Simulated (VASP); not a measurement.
Here is a VASP 6.6.1 calculation.

Contents of INCAR:

```
PREC = Accurate ; ENCUT = 500
EDIFF = 1E-6 ; ISMEAR = 0
SIGMA = 0.1 ; LREAL = F
LASPH = T ; NELM = 120
ALGO = Normal ; ISIF = 2
LWAVE = F ; LCHARG = F
GGA = PE ; NBANDS = 32
GGA_COMPAT = F
```

The input KPOINTS:

```
Automatic mesh
0
Gamma
  3 3 3
```

The input POSCAR:

```
H3WCl4
1.0
    4.4087563592      2.5453966708      2.7015741943
   -4.4087563592      2.5453966708      2.7015741943
    0.0000000000     -5.0907933416      2.7015741943
H W Cl
3 1 4
Direct
    0.0154673013      0.7591058748      0.6365598220
    0.7591058748      0.6365598220      0.0154673013
    0.6365598220      0.0154673013      0.7591058748
    0.7815308677      0.7815308677      0.7815308677
    0.0542841567      0.0542841567      0.0542841567
    0.7659205398      0.3625294962      0.6246019715
    0.3625294962      0.6246019715      0.7659205398
    0.6246019715      0.7659205398      0.3625294962
```

Potentials or basis: VASP PAW PBE potentials, release 64 (H, W_sv, Cl).

Run with:

```sh
$ cat potpaw_PBE.64/H/POTCAR potpaw_PBE.64/W_sv/POTCAR potpaw_PBE.64/Cl/POTCAR > POTCAR
$ mpirun -np 1 vasp_std > vasp.out
```

(1) Predict the band gap on the k mesh.

(2) Predict the largest force.

(3) Predict the pressure.

## Answers

(1) zero (an odd number of electrons rules out a gap without spin polarisation).

(2) 0.214 eV/Å.

(3) 1.0 GPa.

Caveat: the k points lie up to 0.38 Å⁻¹ apart, too coarse for converged energies and pressures of a metal; spin-orbit coupling is left out, which moves the levels of the heavy elements; an odd number of electrons without spin polarisation forces a metal; a magnetic or distorted state may lie lower.

Timing: the PBE single point behind this (8 atoms in its input) took 60 s on one MPI rank of Intel Xeon 8481C. The host was shared with other jobs, which can slow a run.
